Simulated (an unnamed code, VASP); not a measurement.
One calculation of CaSe, two programs

The input INCAR:

```
PREC     = Accurate       # precision mode
ENCUT    = 520            # plane-wave cutoff, eV
EDIFF    = 1E-6           # SCF threshold, eV
ISMEAR   = 0              # smearing method
SIGMA    = 0.05           # smearing width, eV
LREAL    = F              # projectors in reciprocal space
LASPH    = T              # aspherical terms in the spheres
NELM     = 80             # most SCF steps
ALGO     = Normal         # electronic algorithm
ISIF     = 2              # what is computed and relaxed
LWAVE    = F              # write WAVECAR
LCHARG   = F              # write CHGCAR
NBANDS   = 15             # bands
```

File KPOINTS:

```
Automatic mesh
0
Gamma
  6 6 6
```

POSCAR

```
CaSe
1.0
    0.0000000000      3.3000000000      3.3000000000
    3.3000000000      0.0000000000      3.3000000000
    3.3000000000      3.3000000000      0.0000000000
Ca Se
1 1
Direct
    0.0000000000      0.0000000000      0.0000000000
    0.6515880223      0.7828039926      0.7828039926
```

Input for the unnamed code:

```yaml
crystal:
  lattice:
    - [0.0, 3.3, 3.3]
    - [3.3, 0.0, 3.3]
    - [3.3, 3.3, 0.0]
  atoms:
    - { symbol: Ca, position: [0.0, 0.0, 0.0] }
    - { symbol: Se, position: [0.6515880223, 0.7828039926, 0.7828039926] }
basis:
  ecutwfc: 420
kpoints:
  mp_grid: { grid: [6, 6, 6] }
hamiltonian:
  xc: lda
scf:
  occupations: { method: gaussian, width: 0.05 }
output:
  forces: true
  stress: true
  eigenvalues: true
```

Change from the starting cell: all Se atoms moved +0.375 Å, as atom 2 towards its neighbour atom 1 (Ca) at 2.858 Å.

Alike in both runs: task single point; functional LDA; k mesh 6 × 6 × 6; occupations gaussian, width 0.05 eV; no spin polarisation.

|  | VASP | unnamed code |
| --- | --- | --- |
| version | VASP 6.6.1 | unnamed code |
| potentials or method | VASP PAW LDA potentials, release 64 (Ca_sv, Se), cutoff 520 eV | scalar-relativistic, plane waves, PAW |
| valence electrons in the cell | 16 | 26 |

```tsv
	VASP	unnamed code	unnamed code less VASP
gap on the k mesh at the Fermi level (eV)	2.59	2.58	-0.013
least direct gap on the mesh (eV)	2.84	2.82	-0.016
pressure (GPa)	-0.3	-0.5	-0.16
traceless stress, the component that is largest in VASP (GPa)	-3.68	-3.59	+0.090
rms of the force components (eV/Å)	1.447	1.423	-0.0243
```

LDA's correlation is that of Perdew and Zunger in VASP and of Perdew and Wang (1992) in the unnamed code. Atom by atom the forces differ by 0.024 eV/Å (rms over components). VASP's potentials hold 16 valence electrons a cell and the unnamed code's 26, so a difference there can come from the potentials and not from the codes.

How long it took:

- unnamed code: 2.5 s of wall time on 1 thread (processor not recorded), started by `dft run input.yaml --threads 1 --pin off --max-ram 1228MiB --backend cpu --events-out ev --progress --plain --runs-dir out`.

Each time is that of a single run on a shared host, so it is rough. A time includes anything else that the run computed. The unnamed code was a development build.
